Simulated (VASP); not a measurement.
Set up this calculation in VASP 6.6.1, as the native input.

```yaml
Task: relaxation of cell and atoms
Functional: PBE
Potentials_or_basis: VASP PAW PBE potentials, release 64 (Pr, Sb, Se)
Cutoff: 600 eV
k_mesh: 6 × 6 × 4
Occupations: gaussian, width 0.1 eV
Spin: no spin polarisation
Dipole_correction: no
Further_INCAR_settings: ALGO = Normal; EDIFF = 1e-06; IBRION = 2; EDIFFG = -0.04; NSW = 90; ISIF = 3
```

The structure of Pr2SbSe2 lies in POSCAR:

```
Pr2SbSe2
1.0
    4.4656360200      0.0000000000      0.0000000000
   -2.2328180100      3.8673542400      0.0000000000
    0.0000000000      0.0000000000      7.4119775500
Pr Sb Se
2 1 2
Direct
    0.3333333300      0.6666666700      0.2490000000
    0.6666666700      0.3333333300      0.7510000000
    0.0000000000      0.0000000000      0.0000000000
    0.6666666700      0.3333333300      0.3910000000
    0.3333333300      0.6666666700      0.6090000000
```

The cell was built from a structure type or drawn by symmetry, and may not be a known phase.

One way to write it, as run:

INCAR

```
SYSTEM = Pr2SbSe2
PREC = Accurate ; ENCUT = 600
EDIFF = 1E-6 ; ISMEAR = 0
SIGMA = 0.1 ; LREAL = .FALSE.
LASPH = .TRUE. ; NELM = 80
ALGO = Normal ; ISIF = 3
LWAVE = .FALSE. ; LCHARG = .FALSE.
GGA = PE ; IBRION = 2
NSW = 90 ; EDIFFG = -0.04
```

KPOINTS

```
regular mesh
0
G
  6 6 4
  0 0 0
```

Potentials or basis: VASP PAW PBE potentials, release 64 (Pr, Sb, Se).

The run is started by

```bash
$ cat potpaw_PBE.64/Pr/POTCAR potpaw_PBE.64/Sb/POTCAR potpaw_PBE.64/Se/POTCAR > POTCAR
$ mpirun -np 1 vasp_std > vasp.out
```

It gave:

```json
{"Relaxed volume": "29.41 Å³/atom", "Relaxed cell": "a = 4.728 Å, b = 4.728 Å, c = 7.596 Å, α = 90.00°, β = 90.00°, γ = 120.00°", "Space group after relaxing (to 0.1 Å)": "P-3m1 (No. 164)", "Energy gained by relaxing": "192.1 meV/atom", "Ionic steps": "15", "Pressure after relaxing": "0.0 GPa", "Largest force after relaxing": "0.031 eV/Å", "Band gap on the k mesh": "zero (an odd number of electrons rules out a gap without spin polarisation)"}
```

Caveat: spin-orbit coupling is left out, which moves the levels of the heavy elements; the run has no spin polarisation; semilocal functionals describe open f shells poorly, which spoils levels, moments and volumes.

Wall time 42 min on 1 thread of Intel(R) Xeon(R) 6975P-C (Granite Rapids), with other jobs on the host, peak memory 0.42 GiB.
